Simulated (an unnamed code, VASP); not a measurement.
**Two plane-wave programs on Zn2S**

```
Zn S
1.0
     4.65037    0.00000    0.00000
     0.00000    4.65037    0.00000
     0.00000    0.00000    6.03894
Zn S
4 2
Direct
  0.25780 0.00000 0.00000
  0.74220 0.00000 0.00000
  0.00000 0.25780 0.50000
  0.00000 0.74220 0.50000
  0.00000 0.50000 0.00000
  0.50000 0.00000 0.50000
```

Alike in both runs: functional PBE; k mesh 4 × 4 × 3; occupations gaussian, width 0.2 eV; no spin polarisation.

The unnamed code relaxed the structure, and its values are those at the end. VASP's run is a single point on that final structure, the one shown.

|  | VASP | unnamed code |
| --- | --- | --- |
| version | VASP 6.6.1 | unnamed code |
| potentials or method | VASP PAW PBE potentials, release 64 (Zn, S) | scalar-relativistic, plane waves, PAW |
| plane-wave cutoff (eV) | 500 | 420 |
| valence electrons in the cell | 60 | 60 |

```tsv
	VASP	unnamed code	unnamed code less VASP
gap on the k mesh at the Fermi level (eV)	none	none	-
pressure (GPa)	0.5	0.4	-0.15
rms of the force components (eV/Å)	0.004	0.005	+0.0012
```

A gap of «none» marks a metal or a gap that the smearing closes.

Cost of the runs:

- unnamed code: 21 s of wall time on 1 thread of an Arm Neoverse V2, started by `dft run input.yaml --threads 1 --pin off --max-ram 2560MiB --backend cpu --events-out ev --progress --plain --runs-dir out`.

Each run was timed once on a shared host, so it is rough. The unnamed code's time covers its whole relaxation, of 5 steps. The unnamed code was a development build. These times show the scale of the cost.
